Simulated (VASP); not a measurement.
A run of VASP 6.6.1 is set up as follows.

The input POSCAR:

```
CuI
1.0
    0.0000000000      3.0120290197      3.0120290197
    2.9099212359      0.0000000000      3.0120290197
    2.9099212359      3.0120290197      0.0000000000
Cu I
1 1
Direct
    0.0000000000      0.0000000000      0.0000000000
    0.2500000000      0.2500000000      0.2500000000
```

The input INCAR.step1:

```
SYSTEM = CuI
PREC = Accurate
ENCUT = 520
EDIFF = 1E-5
ISMEAR = 0
SIGMA = 0.01
LREAL = .False.
LASPH = .True.
NELM = 60
ALGO = Normal
ISIF = 2
LWAVE = .True.
LCHARG = .False.
NBANDS = 16
GGA = PE
KPAR = 2
```

Contents of INCAR.step2:

```
SYSTEM = CuI
PREC = Accurate
ENCUT = 520
EDIFF = 1E-6
ISMEAR = 0
SIGMA = 0.01
LREAL = .False.
LASPH = .True.
NELM = 60
ALGO = Normal
ISIF = 2
LWAVE = .False.
LCHARG = .False.
GGA = PE
LHFCALC = .True.
HFSCREEN = 0.2079
PRECFOCK = Normal
NBANDS = 16
ISTART = 1
KPAR = 2
```

KPOINTS

```
Automatic mesh
0
Gamma
  6 6 6
  0 0 0
```

Potentials or basis: VASP PAW PBE potentials, release 64 (Cu, I).

The run is started by

```console
$ cat potpaw_PBE.64/Cu/POTCAR potpaw_PBE.64/I/POTCAR > POTCAR
$ cp INCAR.step1 INCAR
$ mpirun -np 2 vasp_std > vasp.out
$ cp INCAR.step2 INCAR
$ mpirun -np 2 vasp_std > vasp.out
```

**Question.** Estimate the band gap on the k mesh.

**Answer.** 2.65 eV.

**Question.** Estimate the pressure.

**Answer.** 2.8 GPa.

Stress tensor (GPa, compression positive):
```
3.12 0.00 0.00
0.00 2.61 0.00
0.00 0.00 2.61
```

Caveat: the cell differs from its parent crystal (uniaxial x strain -3.4%); the PAW data sets were made with another functional, which shifts forces and pressure a little; spin-orbit coupling is left out, which moves the levels of the heavy elements.

Run time: the HSE06 single point behind this (2 atoms in its input) took 51 min (wall time) on 2 MPI ranks of Intel Xeon Platinum 8488C (Sapphire Rapids). The host was shared with other jobs.
